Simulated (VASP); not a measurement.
Wanted: the native input for a VASP 6.6.1 run.

- Task: single point
- Functional: PBE
- Potentials or basis: VASP PAW PBE potentials, release 64 (Ta_pv, Si, N)
- Cutoff: 600 eV
- k mesh: 3 × 3 × 3
- Occupations: gaussian, width 0.15 eV
- Spin: no spin polarisation
- Dipole correction: no
- Further INCAR settings: ALGO = Normal; EDIFF = 1e-06; NBANDS = 34

The structure of Ta3Si3N lies in POSCAR:

```
Ta3Si3N
1.0
    4.9162736700      0.0000000000      0.0000000000
    0.0000000000      4.9162736700      0.0000000000
    0.0000000000      0.0000000000      4.9162736700
Ta Si N
3 3 1
Direct
    0.0000000000      0.5000000000      0.5000000000
    0.5000000000      0.0000000000      0.5000000000
    0.5000000000      0.5000000000      0.0000000000
    0.5000000000      0.0000000000      0.0000000000
    0.0000000000      0.5000000000      0.0000000000
    0.0000000000      0.0000000000      0.5000000000
    0.5000000000      0.5000000000      0.5000000000
```

The cell was generated, and may not be a known phase.

One way to write it, as run:

INCAR

```
ALGO     = Normal         # electronic algorithm
EDIFF    = 1E-6           # SCF threshold, eV
ENCUT    = 600            # plane-wave cutoff, eV
GGA      = PE             # functional
GGA_COMPAT= False        
ISIF     = 2              # what is computed and relaxed
ISMEAR   = 0              # smearing method
LASPH    = True           # aspherical terms in the spheres
LCHARG   = False          # write CHGCAR
LREAL    = False          # projectors in reciprocal space
LWAVE    = False          # write WAVECAR
NBANDS   = 34             # bands
NELM     = 120            # most SCF steps
PREC     = Accurate       # precision mode
SIGMA    = 0.15           # smearing width, eV
```

KPOINTS

```
k-points
0
Gamma
  3 3 3
```

Potentials or basis: VASP PAW PBE potentials, release 64 (Ta_pv, Si, N).

The run is started by

```sh
$ cat potpaw_PBE.64/Ta_pv/POTCAR potpaw_PBE.64/Si/POTCAR potpaw_PBE.64/N/POTCAR > POTCAR
$ mpirun -np 1 vasp_std > vasp.out
```

Results of the run:

```
Pressure               : -0.5 GPa
Band gap on the k mesh : zero (bands 25 and 26 overlap by 0.62 eV)
```

Caveat: the k points lie up to 0.43 Å⁻¹ apart, too coarse for converged energies and pressures of a metal; spin-orbit coupling is left out, which moves the levels of the heavy elements.

It took 23 s on 1 thread of Intel(R) Xeon(R) Processor (Emerald Rapids) (shared host), peak memory 0.24 GiB.
